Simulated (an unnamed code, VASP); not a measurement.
## Pt in VASP and in the unnamed code

```
Pt
1.0
     2.72519    0.00000    0.00000
    -1.36259    2.36008    0.00000
     0.00000    0.00000    4.62850
Pt
2
Cartesian
  1.3626 0.7867 3.4714
  0.0000 1.5734 1.1571
```

Alike in both runs: task single point; functional PBEsol; k mesh 18 × 18 × 10; occupations gaussian, width 0.15 eV; no spin polarisation.

|  | VASP | unnamed code |
| --- | --- | --- |
| version | VASP 6.6.1 | unnamed code |
| potentials or method | VASP PAW PBE potentials, release 64 (Pt) | scalar-relativistic, plane waves, PAW |
| plane-wave cutoff (eV) | 520 | 420 |
| valence electrons in the cell | 20 | 36 |

```csv
,VASP,unnamed code,unnamed code less VASP
gap on the k mesh at the Fermi level (eV),none,none,-
pressure (GPa),4.4,4.8,+0.40
"traceless stress, the component that is largest in VASP (GPa)",1.76,1.88,+0.121
```

VASP's potentials were made for PBE, not for PBEsol. A gap of «none» marks a metal or a gap that the smearing closes. VASP's potentials hold 20 valence electrons a cell and the unnamed code's 36, so a difference there can come from the potentials and not from the codes.

Neither program's run includes spin-orbit coupling.

How long it took:

|  | VASP | unnamed code |
| --- | --- | --- |
| wall time | not given | 9.5 s |
| run on | 1 core | 1 thread |
| processor | Intel Xeon 6975P-C (Granite Rapids) | Arm Neoverse N1 |
| launch command | `mpirun -np 1 vasp_std > vasp.out` | `dft run input.yaml --threads 1 --pin off --max-ram 2048MiB --backend cpu --events-out ev --progress --plain --runs-dir out` |

Each time is that of a single run on a shared host, so it is rough. A time includes anything else that the run computed. The unnamed code was a development build. These times show the scale of the cost.
